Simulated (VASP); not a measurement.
# ZnCd2SeS2 (P-4m2) in VASP: single point with PBE

Aim: the single point of ZnCd2SeS2 with PBE.

Everything below comes from runs of VASP 6.6.1. Logs are shortened: lines on timing, memory, paths and dates and some standing lists are left out, and cuts for length are marked.

## 1. The cell of the first run

Symmetry: P-4m2, No. 115, tetragonal system. Conventional cell: a = 3.855 Å, b = 3.855 Å, c = 9.232 Å, α = 90.00°, β = 90.00°, γ = 90.00°. Within 3.1 Å of Zn (site symmetry -4m2) lie 4 S at 2.35 Å. Cd (site symmetry 2mm) has 2 S at 2.58 Å and 1 Cd at 3.11 Å and 4 Se at 3.14 Å within 3.4 Å. Within 4.1 Å of Se (site symmetry -4m2) lie 8 Cd at 3.14 Å and 4 S at 3.80 Å and 4 Se at 3.86 Å. Within 3.1 Å of S (site symmetry 2mm) lie 2 Zn at 2.35 Å and 2 Cd at 2.58 Å.

The cell was generated, and may not be a known phase.

## 2. Single point, PBE

INCAR reads:

```
ALGO = Normal ; EDIFF = 1E-6
ENCUT = 500 ; GGA = PE
GGA_COMPAT = F ; ISIF = 2
ISMEAR = 0 ; LASPH = T
LCHARG = F ; LREAL = F
LWAVE = F ; NBANDS = 36
NELM = 120 ; PREC = Accurate
SIGMA = 0.15
```

KPOINTS reads:

```
k-points
0
Gamma
  3 3 2
```

POSCAR reads:

```
ZnCd2SeS2
1.0
    3.8554209017      0.0000000000      0.0000000000
    0.0000000000      3.8554209017      0.0000000000
    0.0000000000      0.0000000000      9.2318094214
Zn Cd Se S
1 2 1 2
Direct
    0.0000000000      0.0000000000      0.5000000000
    0.5000000000      0.5000000000      0.8318252678
    0.5000000000      0.5000000000      0.1681747322
    0.0000000000      0.0000000000      0.0000000000
    0.0000000000      0.5000000000      0.3541295628
    0.5000000000      0.0000000000      0.6458704372
```

Potentials or basis: VASP PAW PBE potentials, release 64 (Zn, Cd, Se, S).

On the command line:

```
$ cat potpaw_PBE.64/Zn/POTCAR potpaw_PBE.64/Cd/POTCAR potpaw_PBE.64/Se/POTCAR potpaw_PBE.64/S/POTCAR > POTCAR
$ mpirun -np 1 vasp_std > vasp.out
```

OUTCAR:

```text
EDIFF = 1E-6
   ENCUT = 500
   GGA = PE
   ISIF = 2
   ISMEAR = 0
   LASPH = T
   LREAL = F
   NELM = 120
   PREC = Accurate

 ion  position               nearest neighbor table
   1  0.000  0.000  0.500-   5 2.35   6 2.35   5 2.35   6 2.35
   2  0.500  0.500  0.832-   6 2.58   6 2.58   3 3.11   4 3.14   4 3.14   4 3.14   4 3.14
   3  0.500  0.500  0.168-   5 2.58   5 2.58   2 3.11   4 3.14   4 3.14   4 3.14   4 3.14
   4  0.000  0.000  0.000-   2 3.14   3 3.14   2 3.14   3 3.14   2 3.14   3 3.14   2 3.14   3 3.14

   5  0.000  0.500  0.354-   1 2.35   1 2.35   3 2.58   3 2.58
   6  0.500  0.000  0.646-   1 2.35   1 2.35   2 2.58   2 2.58

  LATTYP: Found a simple tetragonal cell.
 ALAT       =     3.8554209017
 C/A-ratio  =     2.3945010562

  Lattice vectors:

 A1 = (   3.8554209017,   0.0000000000,   0.0000000000)
 A2 = (   0.0000000000,   3.8554209017,   0.0000000000)
 A3 = (   0.0000000000,   0.0000000000,   9.2318094214)

Analysis of symmetry for initial positions (statically):
=====================================================================
 Subroutine PRICEL returns:
 Original cell was already a primitive cell.

 Routine SETGRP: Setting up the symmetry group for a
 simple tetragonal supercell.

 Subroutine GETGRP returns: Found  8 space group operations
 (whereof  8 operations were pure point group operations)
 out of a pool of 16 trial point group operations.

The static configuration has the point symmetry D_2d.

Analysis of symmetry for dynamics (positions and initial velocities):
=====================================================================
 Subroutine PRICEL returns:
 Original cell was already a primitive cell.

 Routine SETGRP: Setting up the symmetry group for a
 simple tetragonal supercell.

 Subroutine GETGRP returns: Found  8 space group operations
 (whereof  8 operations were pure point group operations)
 out of a pool of 16 trial point group operations.

The dynamic configuration has the point symmetry D_2d.

 Subroutine INISYM returns: Found  8 space group operations
 (whereof  8 operations are pure point group operations),
 and found     1 'primitive' translations

----------------------------------------------------------------------------------------

                                     Primitive cell

  volume of cell :     137.2241

  direct lattice vectors                    reciprocal lattice vectors
     3.855420902  0.000000000  0.000000000     0.259375053  0.000000000  0.000000000
     0.000000000  3.855420902  0.000000000     0.000000000  0.259375053  0.000000000
     0.000000000  0.000000000  9.231809421     0.000000000  0.000000000  0.108321127

  length of vectors
     3.855420902  3.855420902  9.231809421     0.259375053  0.259375053  0.108321127

  position of ions in fractional coordinates (direct lattice)
     0.000000000  0.000000000  0.500000000
     0.500000000  0.500000000  0.831825268
     0.500000000  0.500000000  0.168174732
     0.000000000  0.000000000  0.000000000
     0.000000000  0.500000000  0.354129563
     0.500000000  0.000000000  0.645870437

  ion indices of the primitive-cell ions
   primitive index   ion index
                 1           1
                 2           2
                 3           3
                 4           4
                 5           5
                 6           6

----------------------------------------------------------------------------------------

 KPOINTS: k-points

Automatic generation of k-mesh.
 Grid dimensions read from file:
 generate k-points for:    3    3    2

 Generating k-lattice:

  Cartesian coordinates                     Fractional coordinates (reciprocal lattice)
     0.086458351  0.000000000  0.000000000     0.333333333  0.000000000  0.000000000
     0.000000000  0.086458351  0.000000000     0.000000000  0.333333333  0.000000000
     0.000000000  0.000000000  0.054160563     0.000000000  0.000000000  0.500000000

  Length of vectors
     0.086458351  0.086458351  0.054160563

  Shift w.r.t. Gamma in fractional coordinates (k-lattice)
     0.000000000  0.000000000  0.000000000

 Subroutine IBZKPT returns following result:
 ===========================================

 Found      6 irreducible k-points:

 Following reciprocal coordinates:
            Coordinates               Weight
  0.000000  0.000000  0.000000      1.000000
  0.333333  0.000000  0.000000      4.000000
  0.333333  0.333333  0.000000      4.000000
  0.000000  0.000000  0.500000      1.000000
  0.333333  0.000000  0.500000      4.000000
  0.333333  0.333333  0.500000      4.000000
   k-points           NKPTS =      6   k-points in BZ     NKDIM =      6   number of bands    NBANDS=     36
   number of dos      NEDOS =    301   number of ions     NIONS =      6
   total plane-waves  NPLWV =  54880
   dimension x,y,z NGX =    28 NGY =   28 NGZ =   70
   dimension x,y,z NGXF=    56 NGYF=   56 NGZF=  140
   ions per type =               1   2   1   2
   NGX,Y,Z   is equivalent  to a cutoff of  12.07, 12.07, 12.61 a.u.
   NGXF,Y,Z  is equivalent  to a cutoff of  24.15, 24.15, 25.21 a.u.
 SYSTEM =  unknown system
   PREC   = accura    normal or accurate (medium, high low for compatibility)
   ISTART =      0    job   : 0-new  1-cont  2-samecut
   ICHARG =      2    charge: 1-file 2-atom 10-const
   ISPIN  =      1    spin polarized calculation?
   LNONCOLLINEAR =      F non collinear calculations
   LSORBIT =      F    spin-orbit coupling
   LASPH  =      T    aspherical Exc in radial PAW
   ENCUT  =  500.0 eV  36.75 Ry    6.06 a.u.   7.03  7.03 16.83*2*pi/ulx,y,z
   NELM   =    120;   NELMIN=  2; NELMDL= -5     # of ELM steps
   EDIFF  = 0.1E-05   stopping-criterion for ELM
   LREAL  =      F    real-space projection
   EDIFFG = 0.1E-04   stopping-criterion for IOM
   NSW    =      0    number of steps for IOM
   IBRION =     -1    ionic relax: 0-MD 1-quasi-New 2-CG
   NFREE  =      0    steps in history (QN), initial steepest desc. (CG)
   ISIF   =      2    stress and relaxation
   ISYM   =      2    0-nonsym 1-usesym 2-fastsym
   POTIM  = 0.5000    time-step for ionic-motion
   TEBEG  =    0.0;   TEEND  =   0.0 temperature during run
   PSTRESS=    0.0 pullay stress
   NELECT =      54.0000    total number of electrons
   NUPDOWN=      -1.0000    fix difference up-down
   EMIN   =  10.00;   EMAX   =-10.00  energy-range for DOS
   EFERMI =   0.00;   METHOD = LEGACY
   ISMEAR =     0;   SIGMA  =   0.15  broadening in eV -4-tet -1-fermi 0-gaus
   EFERMI_NEDOS =   21; number of points for ismear=-14 and -15
   IALGO  =     38    algorithm
   IMIX   =      4    mixing-type and parameters
     AMIX     =   0.40;   BMIX     =  1.00
     AMIX_MAG =   1.60;   BMIX_MAG =  1.00
  volume/ion in A,a.u.               =      22.87       154.34
  Fermi-wavevector in a.u.,A,eV,Ry     =   1.199672  2.267052 19.581688  1.439213
  Thomas-Fermi vector in A             =   2.335529
   LORBIT       =      0    0 simple, 1 ext, 2 COOP (PROOUT), +10 PAW based schemes
   GGA     = PE    functional components
   LHFCALC =     F    Hartree Fock is set to
   AEXX    =    0.0000 exact exchange contribution
   IVDW    =     0    specifies the selected vdW correction
   LEPSILON=     F    determine dielectric tensor
   LRPA    =     F    only Hartree local field effects (RPA)
 non-spin polarized calculation
 Gauss-broadening in eV      SIGMA  =   0.15
  energy-cutoff  :      500.00
  volume of cell :      137.22
 maximum number of plane-waves:      3496
   NGX = 15   NGY = 15   NGZ = 33

 number of electron      53.9999963 magnetization

 Free energy of the ion-electron system (eV)
  ---------------------------------------------------
  ext. energy  EPLUGINS =         0.00000000
  ---------------------------------------------------
  free energy    TOTEN  =       -16.83724549 eV

  energy without entropy =      -16.81718309  energy(sigma->0) =      -16.82721429

 E-fermi :   2.2411     XC(G=0):  -9.6351

 val. band max:        2.1265647293   @ k =   0.3333   0.0000   0.5000
 cond. band min:       2.6333597657   @ k =   0.0000   0.0000   0.5000
 fundamental gap:      0.5067950364
 Fermi energy:         2.2411080368

 k-point     1 :       0.0000    0.0000    0.0000
  band No.  band energies     occupation
      1     -10.8155      2.00000
      2     -10.1063      2.00000
      3      -9.9587      2.00000
      4      -6.2171      2.00000
      5      -6.1442      2.00000
      6      -6.1442      2.00000
[... 28 lines left out ...]
     35       9.1306      0.00000
     36       9.5754      0.00000

 k-point     2 :       0.3333    0.0000    0.0000
  band No.  band energies     occupation
      1     -10.4174      2.00000
      2     -10.0464      2.00000
      3      -9.7209      2.00000
      4      -6.2351      2.00000
      5      -6.1182      2.00000
      6      -6.0088      2.00000
[... 28 lines left out ...]
     35       9.4836      0.00000
     36       9.7016      0.00000

 k-point     3 :       0.3333    0.3333    0.0000
  band No.  band energies     occupation
      1     -10.1204      2.00000
      2      -9.9364      2.00000
      3      -9.4976      2.00000
      4      -6.2312      2.00000
      5      -6.1393      2.00000
      6      -6.0631      2.00000
[... 28 lines left out ...]
     35       9.0528      0.00000
     36      10.1874      0.00000

 k-point     4 :       0.0000    0.0000    0.5000
  band No.  band energies     occupation
      1     -10.7173      2.00000
      2     -10.4050      2.00000
      3      -9.7456      2.00000
      4      -6.2155      2.00000
      5      -6.1444      2.00000
      6      -6.1444      2.00000
[... 28 lines left out ...]
     35       8.5203      0.00000
     36       9.2504      0.00000

 k-point     5 :       0.3333    0.0000    0.5000
  band No.  band energies     occupation
      1     -10.3792      2.00000
      2     -10.1222      2.00000
      3      -9.6831      2.00000
      4      -6.2291      2.00000
      5      -6.1169      2.00000
      6      -6.0159      2.00000
[... 28 lines left out ...]
     35       9.2413      0.00000
     36       9.2914      0.00000

 k-point     6 :       0.3333    0.3333    0.5000
  band No.  band energies     occupation
      1     -10.1064      2.00000
      2      -9.9546      2.00000
      3      -9.4936      2.00000
      4      -6.2188      2.00000
      5      -6.1607      2.00000
      6      -6.0660      2.00000
[... 28 lines left out ...]
     35       9.3858      0.00000
     36       9.6427      0.00000

------------------------ aborting loop because EDIFF is reached ----------------------------------------

  FORCE on cell =-STRESS in cart. coord.  units (eV):
  Direction    XX          YY          ZZ          XY          YZ          ZX
  --------------------------------------------------------------------------------------
  -------------------------------------------------------------------------------------
  Total        0.1281695      0.1281695      0.1837682      0.0000000      0.0000000     -0.0000000
  in kB        1.4964596      1.4964596      2.1456091      0.0000000      0.0000000     -0.0000000
  external PRESSURE =       1.7128428 kB  Pullay stress =       0.0000000 kB

 VOLUME and BASIS-vectors are now :
 -----------------------------------------------------------------------------
  energy-cutoff  :      500.00
  volume of cell :      137.22
      direct lattice vectors                 reciprocal lattice vectors
     3.855420902  0.000000000  0.000000000     0.259375053  0.000000000  0.000000000
     0.000000000  3.855420902  0.000000000     0.000000000  0.259375053  0.000000000
     0.000000000  0.000000000  9.231809421     0.000000000  0.000000000  0.108321127

 POSITION                                       TOTAL-FORCE (eV/Angst)
 -----------------------------------------------------------------------------------
      0.00000      0.00000      4.61590        -0.000000     -0.000000      0.000000
      1.92771      1.92771      7.67925         0.000000     -0.000000      0.002838
      1.92771      1.92771      1.55256         0.000000     -0.000000     -0.002838
      0.00000      0.00000      0.00000         0.000000     -0.000000      0.000000
      0.00000      1.92771      3.26926         0.000000      0.000000      0.012910
      1.92771      0.00000      5.96255         0.000000      0.000000     -0.012910
 -----------------------------------------------------------------------------------
    total drift:                                0.000000     -0.000000      0.000000

  FREE ENERGIE OF THE ION-ELECTRON SYSTEM (eV)
  ---------------------------------------------------
  free  energy   TOTEN  =       -16.8372454884 eV

  energy  without entropy=      -16.8171830909  energy(sigma->0) =      -16.82721429
```

Run time: 68 s. Hardware: 1 thread of AMD EPYC 7R13, shared host; peak memory 0.23 GiB.

Results:

* Free energy: -16.8372 eV
* Pressure: 0.2 GPa
* Largest force: 0.013 eV/Å
* Band gap on the k mesh: zero (bands 27 and 28 overlap by 0.33 eV)

Forces on the atoms (eV/Å):
```
Zn   0.000  0.000  0.000
Cd   0.000  0.000  0.003
Cd   0.000  0.000 -0.003
Se   0.000  0.000  0.000
S    0.000  0.000  0.013
S    0.000  0.000 -0.013
```

Levels at points of the mesh, in eV from the Fermi level:
```tsv
k point	band 23	band 24	band 25	band 26	band 27	band 28	band 29	band 30	band 31	band 32
(0.00, 0.00, 0.00)	-0.80	-0.80	-0.61	-0.49	-0.49	-0.45	2.75	3.36	4.16	4.49
(0.00, 0.00, 0.50)	-1.90	-1.28	-1.28	-0.12	-0.12	0.39	2.46	3.42	4.07	5.44
```

Caveat: the k points lie up to 0.54 Å⁻¹ apart; semilocal functionals underestimate gaps, and a narrow one can read as zero.

The gap in the log of VASP goes by the Fermi energy; the results here count the filled bands.